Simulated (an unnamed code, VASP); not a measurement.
## One calculation of SiNi, two programs

The input INCAR:

```
SYSTEM = SiNi
  PREC = Accurate
  ENCUT = 520
  EDIFF = 1E-6
  ISMEAR = 0
  SIGMA = 0.15
  LREAL = .FALSE.
  LASPH = .TRUE.
  NELM = 80
  ALGO = Normal
  ISIF = 2
  LWAVE = .FALSE.
  LCHARG = .FALSE.
  GGA = PS
  NBANDS = 38
```

The input KPOINTS:

```
regular mesh
0
G
  10 10 10
  0 0 0
```

File POSCAR:

```
SiNi
1.0
    4.4679769961      0.0000000000      0.0335098275
    0.0000000000      4.4679769961      0.0000000000
    0.0335098275      0.0000000000      4.4679769961
Si Ni
4 4
Direct
    0.8464645287      0.8464645287      0.8464645287
    0.6535354713      0.1535354713      0.3464645287
    0.3464645287      0.6535354713      0.1535354713
    0.1535354713      0.3464645287      0.6535354713
    0.1489904887      0.1489904887      0.1489904887
    0.3510095113      0.8510095113      0.6489904887
    0.6489904887      0.3510095113      0.8510095113
    0.8510095113      0.6489904887      0.3510095113
```

Input for the unnamed code:

```yaml
crystal:
  lattice:
    - [4.4679769961, 0.0, 0.0335098275]
    - [0.0, 4.4679769961, 0.0]
    - [0.0335098275, 0.0, 4.4679769961]
  atoms:
    - { symbol: Si, position: [0.8464645287, 0.8464645287, 0.8464645287] }
    - { symbol: Si, position: [0.6535354713, 0.1535354713, 0.3464645287] }
    - { symbol: Si, position: [0.3464645287, 0.6535354713, 0.1535354713] }
    - { symbol: Si, position: [0.1535354713, 0.3464645287, 0.6535354713] }
    - { symbol: Ni, position: [0.1489904887, 0.1489904887, 0.1489904887] }
    - { symbol: Ni, position: [0.3510095113, 0.8510095113, 0.6489904887] }
    - { symbol: Ni, position: [0.6489904887, 0.3510095113, 0.8510095113] }
    - { symbol: Ni, position: [0.8510095113, 0.6489904887, 0.3510095113] }
basis:
  ecutwfc: 420
kpoints:
  mp_grid: { grid: [10, 10, 10] }
hamiltonian:
  xc: pbesol
scf:
  occupations: { method: gaussian, width: 0.15 }
output:
  forces: true
  stress: true
  eigenvalues: true
  write_density: true
  write_potential: true
  elf: true
  volumetric_format: npy
```

Change from the starting cell: strain +0.0150 x Voigt [0, 0, 0, 0, 1, 0], atoms carried along.

Alike in both runs: task single point; functional PBEsol; k mesh 10 × 10 × 10; occupations gaussian, width 0.15 eV; no spin polarisation.

```csv
,VASP,unnamed code
version,VASP 6.6.1,unnamed code
potentials or method,"VASP PAW PBE potentials, release 64 (Si, Ni)","scalar-relativistic, plane waves, PAW"
plane-wave cutoff (eV),520,420
valence electrons in the cell,56,88
```

|  | VASP | unnamed code | unnamed code less VASP |
| --- | --- | --- | --- |
| gap on the k mesh at the Fermi level (eV) | none | none | - |
| pressure (GPa) | 0.3 | 0.0 | -0.25 |
| traceless stress, the component that is largest in VASP (GPa) | -1.23 | -1.22 | +0.011 |
| rms of the force components (eV/Å) | 0.021 | 0.021 | -0.0004 |

VASP's potentials were made for PBE, not for PBEsol. Atom by atom the forces differ by 0.001 eV/Å (rms over components). A gap of «none» marks a metal or a gap that the smearing closes. The functional is the same, so the differences come from potentials, cutoffs and numerics. VASP's potentials hold 56 valence electrons a cell and the unnamed code's 88, so a difference there can come from the potentials and not from the codes.

Time and hardware:

|  | unnamed code | VASP |
| --- | --- | --- |
| wall time | 72 s | not given |
| run on | 2 threads | 1 core |
| processor | Intel Xeon Platinum 8259CL (Skylake/Cascade Lake) | Intel Xeon Platinum 8175M (Skylake/Cascade Lake) |
| launch command | `dft run input.yaml --threads 2 --pin off --max-ram 5120MiB --backend cpu --events-out ev --progress --plain --runs-dir out` | `mpirun -np 1 vasp_std > vasp.out` |

Each time is that of a single run on a shared host, so it is rough. A run may also have computed things that aren't shown. The unnamed code was a development build. These times show the scale of the cost.
